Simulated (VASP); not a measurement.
# C (Fd-3m) in VASP: a series of runs, part 2 of 2

VASP 6.6.1. The steps go on from the part before.

## 3. Single point, LDA (6.00 Å³/atom)

This run uses another cell than the first one, of 6.00 Å³/atom.

File INCAR:

```
PREC = Accurate
ENCUT = 600
EDIFF = 1E-6
ISMEAR = 0
SIGMA = 0.02
LREAL = F
LASPH = T
NELM = 120
ALGO = Normal
ISIF = 2
LWAVE = F
LCHARG = T
GGA = CA
LELF = T
LVHAR = T
NBANDS = 11
GGA_COMPAT = F
```

File KPOINTS:

```
regular mesh
0
Gamma
  12 12 12
```

File POSCAR:

```
C
1.0
    0.0000000000      1.8173305758      1.8173305758
    1.8173305758      0.0000000000      1.8173305758
    1.8173305758      1.8173305758      0.0000000000
C
2
Direct
    0.0000000000      0.0000000000      0.0000000000
    0.2500000000      0.2500000000      0.2500000000
```

Potentials or basis: VASP PAW LDA potentials, release 64 (C).

Run with:

```
> cat potpaw_LDA.64/C/POTCAR > POTCAR
> mpirun -np 1 vasp_std > vasp.out
```

OUTCAR:

```text
PREC = Accurate
   ENCUT = 600
   EDIFF = 1E-6
   ISMEAR = 0
   LREAL = F
   LASPH = T
   NELM = 120
   ISIF = 2
   GGA = CA

 ion  position               nearest neighbor table
   1  0.000  0.000  0.000-   2 1.57   2 1.57   2 1.57   2 1.57
   2  0.250  0.250  0.250-   1 1.57   1 1.57   1 1.57   1 1.57

  LATTYP: Found a face centered cubic cell.
 ALAT       =     3.6346611516

  Lattice vectors:

 A1 = (   0.0000000000,   1.8173305758,   1.8173305758)
 A2 = (   1.8173305758,   0.0000000000,   1.8173305758)
 A3 = (   1.8173305758,   1.8173305758,   0.0000000000)

Analysis of symmetry for initial positions (statically):
=====================================================================
 Subroutine PRICEL returns:
 Original cell was already a primitive cell.

 Routine SETGRP: Setting up the symmetry group for a
 face centered cubic supercell.

 Subroutine GETGRP returns: Found 48 space group operations
 (whereof 24 operations were pure point group operations)
 out of a pool of 48 trial point group operations.

The static configuration has the point symmetry T_d .
 The point group associated with its full space group is O_h .

Analysis of symmetry for dynamics (positions and initial velocities):
[... 175 lines left out ...]
      6      14.2951      0.00000
      7      14.2951      0.00000
      8      21.1985      0.00000
      9      27.1918      0.00000
     10      34.9204      0.00000
     11      34.9204      0.00000
[... 309 lines left out ...]
 k-point    24 :      -0.4167    0.1667    0.0000
  band No.  band energies     occupation
      1      -5.7487      2.00000
      2      -3.0378      2.00000
      3       3.7076      2.00000
      4       5.5221      2.00000
      5      16.1374      0.00000
      6      18.6895      0.00000
      7      19.4415      0.00000
      8      23.4815      0.00000
      9      27.4222      0.00000
     10      32.1135      0.00000
     11      32.3367      0.00000

 [... further k-points ...]

------------------------ aborting loop because EDIFF is reached ----------------------------------------

  FORCE on cell =-STRESS in cart. coord.  units (eV):
  Direction    XX          YY          ZZ          XY          YZ          ZX
  --------------------------------------------------------------------------------------
  -------------------------------------------------------------------------------------
  Total       -2.5339046     -2.5339046     -2.5339046      0.0000000      0.0000000      0.0000000
  in kB     -338.1964568   -338.1964568   -338.1964568      0.0000000      0.0000000      0.0000000
  external PRESSURE =    -338.1964568 kB  Pullay stress =       0.0000000 kB

 VOLUME and BASIS-vectors are now :
 -----------------------------------------------------------------------------
  energy-cutoff  :      600.00
  volume of cell :       12.00
      direct lattice vectors                 reciprocal lattice vectors
     0.000000000  1.817330576  1.817330576    -0.275128811  0.275128811  0.275128811
     1.817330576  0.000000000  1.817330576     0.275128811 -0.275128811  0.275128811
     1.817330576  1.817330576  0.000000000     0.275128811  0.275128811 -0.275128811

 POSITION                                       TOTAL-FORCE (eV/Angst)
 -----------------------------------------------------------------------------------
      0.00000      0.00000      0.00000         0.000000      0.000000     -0.000000
      0.90867      0.90867      0.90867        -0.000000     -0.000000      0.000000
 -----------------------------------------------------------------------------------
    total drift:                               -0.000000      0.000000      0.000000

  FREE ENERGIE OF THE ION-ELECTRON SYSTEM (eV)
  ---------------------------------------------------
  free  energy   TOTEN  =       -20.1471339468 eV

  energy  without entropy=      -20.1471339468  energy(sigma->0) =      -20.14713395
```

OSZICAR:

```text
N       E                     dE             d eps       ncg     rms          rms(c)
DAV:   1     0.146870341097E+00    0.14687E+00   -0.52175E+03  1640   0.796E+02
DAV:   2    -0.203298332335E+02   -0.20477E+02   -0.19771E+02  2056   0.129E+02
DAV:   3    -0.208284484884E+02   -0.49862E+00   -0.49737E+00  1869   0.154E+01
DAV:   4    -0.208295936730E+02   -0.11452E-02   -0.11452E-02  1716   0.921E-01
DAV:   5    -0.208295955078E+02   -0.18348E-05   -0.18348E-05  1825   0.355E-02    0.525E+00
DAV:   6    -0.203254466606E+02    0.50415E+00   -0.26488E-01  1635   0.352E+00    0.304E+00
DAV:   7    -0.201474085052E+02    0.17804E+00   -0.31934E-01  1722   0.388E+00    0.622E-01
DAV:   8    -0.201471421989E+02    0.26631E-03   -0.84559E-03  1653   0.743E-01    0.270E-02
DAV:   9    -0.201471319633E+02    0.10236E-04   -0.31831E-05  1793   0.452E-02    0.201E-02
DAV:  10    -0.201471340048E+02   -0.20415E-05   -0.21210E-06  1705   0.118E-02    0.454E-03
DAV:  11    -0.201471339468E+02    0.58015E-07   -0.96154E-08   851   0.234E-03
   1 F= -.20147134E+02 E0= -.20147134E+02  d E =-.789356E-24
```

stdout:

```text
POSCAR found type information on POSCAR C
 POSCAR found :  1 types and       2 ions
 scaLAPACK will be used
 LDA part: xc-table for (Slater(with rela. corr.)+CA(PZ))
 , standard interpolation
 POSCAR, INCAR and KPOINTS ok, starting setup
 FFT: planning ... GRIDC
 FFT: planning ... GRID_SOFT
 FFT: planning ... GRID
 WAVECAR not read
 entering main loop
```

Run time: 6.4 s. Hardware: 1 thread of Intel Xeon (Emerald Rapids), shared host; peak memory 0.12 GiB.

What came out:

| Item | Value |
| --- | --- |
| Free energy | -20.1471 eV |
| Pressure | -33.8 GPa |
| Band gap on the k mesh | 3.99 eV (least direct gap 5.38 eV) |

Levels at points of the mesh, in eV from the valence-band top:
```csv
k point,band 2,band 3,band 4,band 5,band 6,band 7
"(0.00, 0.00, 0.00)",0.00,0.00,0.00,5.38,5.38,5.38
"(0.50, 0.00, 0.00)",-12.75,-2.65,-2.65,8.14,8.14,8.25
"(0.50, 0.50, 0.00)",-12.22,-5.96,-5.96,4.58,4.58,15.78
```

Caveat: the cell stands under tension. A k mesh can miss the band edges.

## 4. Single point, LDA

This run uses another cell than the first one, of 5.51 Å³/atom.

File INCAR:

```
SYSTEM = C
PREC = Accurate
ENCUT = 600
EDIFF = 1E-6
ISMEAR = 0
SIGMA = 0.1
LREAL = .FALSE.
LASPH = .TRUE.
NELM = 120
ALGO = Normal
ISIF = 2
LWAVE = .FALSE.
LCHARG = .FALSE.
GGA = CA
NBANDS = 11
GGA_COMPAT = .FALSE.
```

File KPOINTS:

```
regular mesh
0
G
  10 10 10
  0 0 0
```

File POSCAR:

```
C
1.0
    0.0000000000      1.7660495860      1.7660495860
    1.7660495860      0.0000000000      1.7660495860
    1.7660495860      1.7660495860      0.0000000000
C
2
Direct
    0.0000000000      0.0000000000      0.0000000000
    0.2500000000      0.2500000000      0.2500000000
```

Run with:

```
> cat potpaw_LDA.64/C/POTCAR > POTCAR
> mpirun -np 1 vasp_std > vasp.out
```

Wall time 4.1 s (1 thread of Intel Xeon (Emerald Rapids), shared host); peak memory 0.11 GiB.

The run converged. Its results:

- Free energy: -20.2520 eV
- Pressure: 0.7 GPa
- Band gap on the k mesh: 4.20 eV (least direct gap 5.63 eV)

Levels at points of the mesh, in eV from the valence-band top:
```csv
k point,band 1,band 2,band 3,band 4,band 5,band 6,band 7,band 8,band 9
"(0.00, 0.00, 0.00)",-21.71,0.00,0.00,0.00,5.63,5.63,5.63,14.23,19.39
"(0.50, 0.00, 0.00)",-15.70,-13.69,-2.86,-2.86,8.51,8.51,9.42,15.67,21.95
"(0.50, 0.50, 0.00)",-12.82,-12.82,-6.47,-6.47,4.77,4.77,17.07,17.07,23.47
```

## 5. Summary

```tsv
cell	k mesh	smearing	gap on the mesh (eV)	pressure (GPa)
a = 2.446 Å, angles 60.0°, 2 atoms	12 × 12 × 12	gaussian 0.02 eV	4.36	33.4
a = 2.570 Å, angles 60.0°, 2 atoms	12 × 12 × 12	gaussian 0.02 eV	3.99	-33.8
a = 2.498 Å, angles 60.0°, 2 atoms	10 × 10 × 10	gaussian 0.1 eV	4.20	0.7
```

Alike in all rows: task single point; level LDA; potentials or basis VASP PAW LDA potentials, release 64 (C); no spin polarisation; cutoff (eV) 600.

Caveats: the cell stands under pressure (at least some runs); the cell stands under tension (at least some runs).

Total energies depend on the potentials used, so only differences within one code and one set of settings carry meaning.
